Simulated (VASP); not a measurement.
# InAs in VASP: single point with PBEsol

Aim: the single point of InAs with PBEsol.

Everything below comes from runs of VASP 6.6.1. Logs are shortened: lines on timing, memory, paths and dates and some standing lists are left out, and cuts for length are marked.

### Step 1. The cell of the first run

The cell holds a slab with vacuum, 12 atoms: a = 4.298 Å, b = 7.049 Å, c = 22.684 Å, α = 90.00°, β = 90.00°, γ = 90.00°.

### Step 2. Single point, PBEsol

Contents of INCAR:

```
  PREC = Accurate
  ENCUT = 400
  EDIFF = 1E-6
  ISMEAR = 0
  SIGMA = 0.03
  LREAL = F
  LASPH = T
  NELM = 120
  ALGO = Normal
  ISIF = 2
  LWAVE = F
  LCHARG = F
  LDIPOL = T
  IDIPOL = 3
  DIPOL = 0.5 0.5 0.500
  GGA = PS
  NBANDS = 66
  GGA_COMPAT = F
  NELMDL = -8
```

Contents of KPOINTS:

```
regular mesh
0
Gamma
  6 4 1
```

Contents of POSCAR:

```
InAs
1.0
    4.2977138359      0.0000000000      0.0000000000
    0.0000000000      7.0490540019      0.0000000000
    0.0000000000      0.0000000000     22.6844947786
In As
6 6
Direct
    0.5000000000     -0.0512477189      0.3350620225
    0.0000000000      0.5236215874      0.3577646940
    0.0000000000      0.0115268430      0.4754638572
    0.5000000000      0.5115227755      0.5245367502
    0.5000000000      0.0236137750      0.6422371445
    1.0000000000      0.4487405298      0.6649396003
    0.5000000000      0.6104713665      0.2951224791
    0.0000000000      0.1395314558      0.3644350344
    0.0000000000      0.6351202965      0.4698843928
    0.5000000000      0.1351169600      0.5301172675
    0.5000000000      0.6395221539      0.6355655466
    1.0000000000      0.1104599756      0.7048800640
```

Potentials or basis: VASP PAW PBE potentials, release 64 (In_d, As).

The run is started by

```
$ cat potpaw_PBE.64/In_d/POTCAR potpaw_PBE.64/As/POTCAR > POTCAR
$ mpirun -np 1 vasp_std > vasp.out
```

OUTCAR:

```text
PREC = Accurate
   ENCUT = 400
   EDIFF = 1E-6
   ISMEAR = 0
   LREAL = F
   LASPH = T
   NELM = 120
   ISIF = 2
   GGA = PS
   NELMDL = -8

 ion  position               nearest neighbor table
   1  0.500  0.949  0.335-   7 2.55   8 2.62   8 2.62   2 3.72   2 3.72   3 3.87   3 3.87
   2  0.000  0.524  0.358-   7 2.65   7 2.65   9 2.66   8 2.71   1 3.72   1 3.72
   3  0.000  0.012  0.475-  10 2.63  10 2.63   9 2.66   8 2.68   1 3.87   1 3.87
   4  0.500  0.512  0.525-   9 2.63   9 2.63  10 2.66  11 2.68   6 3.87   6 3.87
   5  0.500  0.024  0.642-  12 2.65  12 2.65  10 2.66  11 2.71   6 3.72   6 3.72
   6  0.000  0.449  0.665-  12 2.55  11 2.62  11 2.62   5 3.72   5 3.72   4 3.87   4 3.87
   7  0.500  0.610  0.295-   1 2.55   2 2.65   2 2.65
   8  0.000  0.140  0.364-   1 2.62   1 2.62   3 2.68   2 2.71
   9  0.000  0.635  0.470-   4 2.63   4 2.63   3 2.66   2 2.66
  10  0.500  0.135  0.530-   3 2.63   3 2.63   4 2.66   5 2.66
  11  0.500  0.640  0.636-   6 2.62   6 2.62   4 2.68   5 2.71
  12  0.000  0.110  0.705-   6 2.55   5 2.65   5 2.65

  LATTYP: Found a simple orthorhombic cell.
 ALAT       =     4.2977138359
 B/A-ratio  =     1.6401869159
 C/A-ratio  =     5.2782701792

  Lattice vectors:

 A1 = (   4.2977138359,   0.0000000000,   0.0000000000)
 A2 = (   0.0000000000,   7.0490540019,   0.0000000000)
 A3 = (   0.0000000000,   0.0000000000,  22.6844947786)

Analysis of symmetry for initial positions (statically):
=====================================================================
 Subroutine PRICEL returns:
 Original cell was already a primitive cell.

 Routine SETGRP: Setting up the symmetry group for a
 simple orthorhombic supercell.

 Subroutine GETGRP returns: Found  2 space group operations
 (whereof  2 operations were pure point group operations)
 out of a pool of  8 trial point group operations.

The static configuration has the point symmetry C_1h.

Analysis of symmetry for dynamics (positions and initial velocities):
=====================================================================
 Subroutine PRICEL returns:
 Original cell was already a primitive cell.

 Routine SETGRP: Setting up the symmetry group for a
 simple orthorhombic supercell.

 Subroutine GETGRP returns: Found  2 space group operations
 (whereof  2 operations were pure point group operations)
 out of a pool of  8 trial point group operations.

The dynamic configuration has the point symmetry C_1h.

 Subroutine INISYM returns: Found  2 space group operations
 (whereof  2 operations are pure point group operations),
 and found     1 'primitive' translations

----------------------------------------------------------------------------------------

                                     Primitive cell

  volume of cell :     687.2226

  direct lattice vectors                    reciprocal lattice vectors
     4.297713836  0.000000000  0.000000000     0.232681849  0.000000000  0.000000000
     0.000000000  7.049054002  0.000000000     0.000000000  0.141863007  0.000000000
     0.000000000  0.000000000 22.684494779     0.000000000  0.000000000  0.044082974

  length of vectors
     4.297713836  7.049054002 22.684494779     0.232681849  0.141863007  0.044082974

  position of ions in fractional coordinates (direct lattice)
     0.500000000  0.948752281  0.335062022
     0.000000000  0.523621587  0.357764694
     0.000000000  0.011526843  0.475463857
     0.500000000  0.511522775  0.524536750
     0.500000000  0.023613775  0.642237145
     0.000000000  0.448740530  0.664939600
     0.500000000  0.610471367  0.295122479
     0.000000000  0.139531456  0.364435034
     0.000000000  0.635120296  0.469884393
     0.500000000  0.135116960  0.530117268
     0.500000000  0.639522154  0.635565547
     0.000000000  0.110459976  0.704880064

  ion indices of the primitive-cell ions
   primitive index   ion index
                 1           1
                 2           2
                 3           3
                 4           4
                 5           5
                 6           6
                 7           7
                 8           8
                 9           9
                10          10
                11          11
                12          12

----------------------------------------------------------------------------------------

 KPOINTS: regular mesh

Automatic generation of k-mesh.
 Grid dimensions read from file:
 generate k-points for:    6    4    1

 Generating k-lattice:

  Cartesian coordinates                     Fractional coordinates (reciprocal lattice)
     0.038780308  0.000000000  0.000000000     0.166666667  0.000000000  0.000000000
     0.000000000  0.035465752  0.000000000     0.000000000  0.250000000  0.000000000
     0.000000000  0.000000000  0.044082974     0.000000000  0.000000000  1.000000000

  Length of vectors
     0.038780308  0.035465752  0.044082974

  Shift w.r.t. Gamma in fractional coordinates (k-lattice)
     0.000000000  0.000000000  0.000000000

 Subroutine IBZKPT returns following result:
 ===========================================

 Found     12 irreducible k-points:

 Following reciprocal coordinates:
            Coordinates               Weight
  0.000000  0.000000  0.000000      1.000000
  0.166667  0.000000  0.000000      2.000000
  0.333333  0.000000  0.000000      2.000000
  0.500000  0.000000  0.000000      1.000000
  0.000000  0.250000  0.000000      2.000000
  0.166667  0.250000  0.000000      4.000000
  0.333333  0.250000  0.000000      4.000000
  0.500000  0.250000  0.000000      2.000000
  0.000000  0.500000  0.000000      1.000000
  0.166667  0.500000  0.000000      2.000000
  0.333333  0.500000  0.000000      2.000000
  0.500000  0.500000  0.000000      1.000000
   k-points           NKPTS =     12   k-points in BZ     NKDIM =     12   number of bands    NBANDS=     66
   number of dos      NEDOS =    301   number of ions     NIONS =     12
   total plane-waves  NPLWV = 201600
   dimension x,y,z NGX =    28 NGY =   48 NGZ =  150
   dimension x,y,z NGXF=    56 NGYF=   96 NGZF=  300
   ions per type =               6   6
   NGX,Y,Z   is equivalent  to a cutoff of  10.83, 11.32, 10.99 a.u.
   NGXF,Y,Z  is equivalent  to a cutoff of  21.66, 22.64, 21.99 a.u.
 SYSTEM =  unknown system
   PREC   = accura    normal or accurate (medium, high low for compatibility)
   ISTART =      0    job   : 0-new  1-cont  2-samecut
   ICHARG =      2    charge: 1-file 2-atom 10-const
   ISPIN  =      1    spin polarized calculation?
   LNONCOLLINEAR =      F non collinear calculations
   LSORBIT =      F    spin-orbit coupling
   LASPH  =      T    aspherical Exc in radial PAW
   ENCUT  =  400.0 eV  29.40 Ry    5.42 a.u.   7.01 11.50 36.99*2*pi/ulx,y,z
   NELM   =    120;   NELMIN=  2; NELMDL= -8     # of ELM steps
   EDIFF  = 0.1E-05   stopping-criterion for ELM
   LREAL  =      F    real-space projection
   EDIFFG = 0.1E-04   stopping-criterion for IOM
   NSW    =      0    number of steps for IOM
   IBRION =     -1    ionic relax: 0-MD 1-quasi-New 2-CG
   NFREE  =      0    steps in history (QN), initial steepest desc. (CG)
   ISIF   =      2    stress and relaxation
   ISYM   =      2    0-nonsym 1-usesym 2-fastsym
   POTIM  = 0.5000    time-step for ionic-motion
   TEBEG  =    0.0;   TEEND  =   0.0 temperature during run
   PSTRESS=    0.0 pullay stress
   NELECT =     108.0000    total number of electrons
   NUPDOWN=      -1.0000    fix difference up-down
   EMIN   =  10.00;   EMAX   =-10.00  energy-range for DOS
   EFERMI =   0.00;   METHOD = LEGACY
   ISMEAR =     0;   SIGMA  =   0.03  broadening in eV -4-tet -1-fermi 0-gaus
   EFERMI_NEDOS =   21; number of points for ismear=-14 and -15
   IALGO  =     38    algorithm
   IMIX   =      4    mixing-type and parameters
     AMIX     =   0.40;   BMIX     =  1.00
     AMIX_MAG =   1.60;   BMIX_MAG =  1.00
  volume/ion in A,a.u.               =      57.27       386.47
  Fermi-wavevector in a.u.,A,eV,Ry     =   0.883453  1.669485 10.619208  0.780490
  Thomas-Fermi vector in A             =   2.004221
   LORBIT       =      0    0 simple, 1 ext, 2 COOP (PROOUT), +10 PAW based schemes
   GGA     = PS    functional components
   LHFCALC =     F    Hartree Fock is set to
   AEXX    =    0.0000 exact exchange contribution
   IVDW    =     0    specifies the selected vdW correction
   LEPSILON=     F    determine dielectric tensor
   LRPA    =     F    only Hartree local field effects (RPA)
 non-spin polarized calculation
 Gauss-broadening in eV      SIGMA  =   0.03
  energy-cutoff  :      400.00
  volume of cell :      687.22
 maximum number of plane-waves:     12524
   NGX = 15   NGY = 23   NGZ = 73

 number of electron     107.9999972 magnetization

 dipolmoment           0.000000      0.000000     -0.000004 electrons x Angstroem

 Free energy of the ion-electron system (eV)
  ---------------------------------------------------
  ext. energy  EPLUGINS =         0.00000000
  ---------------------------------------------------
  free energy    TOTEN  =       -49.07142736 eV

  energy without entropy =      -49.07142736  energy(sigma->0) =      -49.07142736

 E-fermi :  -0.2406     XC(G=0):  -5.0356

 val. band max:       -0.4118368758   @ k =   0.0000   0.0000   0.0000
 cond. band min:       0.1732908865   @ k =   0.0000   0.0000   0.0000
 fundamental gap:      0.5851277622
 Fermi energy:        -0.2405864775

 k-point     1 :       0.0000    0.0000    0.0000
  band No.  band energies     occupation
      1     -15.0303      2.00000
      2     -15.0284      2.00000
      3     -14.9141      2.00000
      4     -14.9137      2.00000
      5     -14.8729      2.00000
      6     -14.8723      2.00000
[... 817 lines left out ...]
     65       3.1569      0.00000
     66       3.1570      0.00000

------------------------ aborting loop because EDIFF is reached ----------------------------------------

 vacuum level on the upper side and lower side of the slab       (xc-potential included)        -0.159        -0.159

  FORCE on cell =-STRESS in cart. coord.  units (eV):
  Direction    XX          YY          ZZ          XY          YZ          ZX
  --------------------------------------------------------------------------------------
  -------------------------------------------------------------------------------------
  Total       -2.2827101     -1.2242259      0.0789386      0.0000000      0.0004294      0.0000000
  in kB       -5.3218655     -2.8541363      0.1840359      0.0000000      0.0010011      0.0000000
  external PRESSURE =      -2.6639887 kB  Pullay stress =       0.0000000 kB

 VOLUME and BASIS-vectors are now :
 -----------------------------------------------------------------------------
  energy-cutoff  :      400.00
  volume of cell :      687.22
      direct lattice vectors                 reciprocal lattice vectors
     4.297713836  0.000000000  0.000000000     0.232681849  0.000000000  0.000000000
     0.000000000  7.049054002  0.000000000     0.000000000  0.141863007  0.000000000
     0.000000000  0.000000000 22.684494779     0.000000000  0.000000000  0.044082974

 POSITION                                       TOTAL-FORCE (eV/Angst)
 -----------------------------------------------------------------------------------
      2.14886      6.68781      7.60071         0.000000     -0.001196     -0.003221
      0.00000      3.69104      8.11571         0.000000     -0.001495      0.001580
      0.00000      0.08125     10.78566         0.000000      0.000620      0.004768
      2.14886      3.60575     11.89885         0.000000      0.000689     -0.004810
      2.14886      0.16645     14.56883         0.000000     -0.001563     -0.001587
      0.00000      3.16320     15.08382         0.000000     -0.001075      0.003191
      2.14886      4.30325      6.69470         0.000000     -0.008928     -0.018499
      0.00000      0.98356      8.26702         0.000000      0.012848     -0.003883
      0.00000      4.47700     10.65909         0.000000     -0.001944      0.000366
      2.14886      0.95245     12.02544         0.000000     -0.001898     -0.000335
      2.14886      4.50803     14.41748         0.000000      0.012822      0.003996
      0.00000      0.77864     15.98985         0.000000     -0.008880      0.018435
 -----------------------------------------------------------------------------------
    total drift:                                0.000000      0.001902      0.000026

  FREE ENERGIE OF THE ION-ELECTRON SYSTEM (eV)
  ---------------------------------------------------
  free  energy   TOTEN  =       -49.0714273628 eV

  energy  without entropy=      -49.0714273628  energy(sigma->0) =      -49.07142736

 vacuum level on the upper side and lower side of the slab         4.339         4.339
```

Wall time 20 min (1 thread of Intel Xeon 8259CL, shared host); peak memory 0.63 GiB.

What came out:

| Item | Value |
| --- | --- |
| Free energy | -49.0714 eV |
| Largest force | 0.021 eV/Å |
| Band gap on the k mesh | 0.59 eV |

Forces in eV/Å, atoms in the order of the input:
```
In   0.000 -0.001 -0.003
In   0.000 -0.001  0.002
In   0.000  0.001  0.005
In   0.000  0.001 -0.005
In   0.000 -0.002 -0.002
In   0.000 -0.001  0.003
As   0.000 -0.009 -0.018
As   0.000  0.013 -0.004
As   0.000 -0.002  0.000
As   0.000 -0.002  0.000
As   0.000  0.013  0.004
As   0.000 -0.009  0.018
```

Levels at points of the mesh, in eV from the valence-band top:
```
           k point  band 50  band 51  band 52  band 53  band 54  band 55  band 56  band 57  band 58  band 59
(0.00, 0.00, 0.00)    -0.74    -0.64    -0.30    -0.29     0.00     0.59     0.97     1.37     1.54     1.91
(0.50, 0.00, 0.00)    -1.90    -1.47    -1.47    -0.99    -0.99     1.51     1.51     2.34     2.34     2.70
(0.00, 0.50, 0.00)    -1.06    -0.68    -0.68    -0.59    -0.59     1.05     1.05     1.71     1.71     1.89
(0.50, 0.50, 0.00)    -1.58    -1.48    -1.48    -1.26    -1.26     1.38     1.38     1.79     1.79     2.12
```

Caveat: the PAW data sets were made with another functional, which shifts forces and pressure a little; spin-orbit coupling is left out, which moves the levels of the heavy elements.
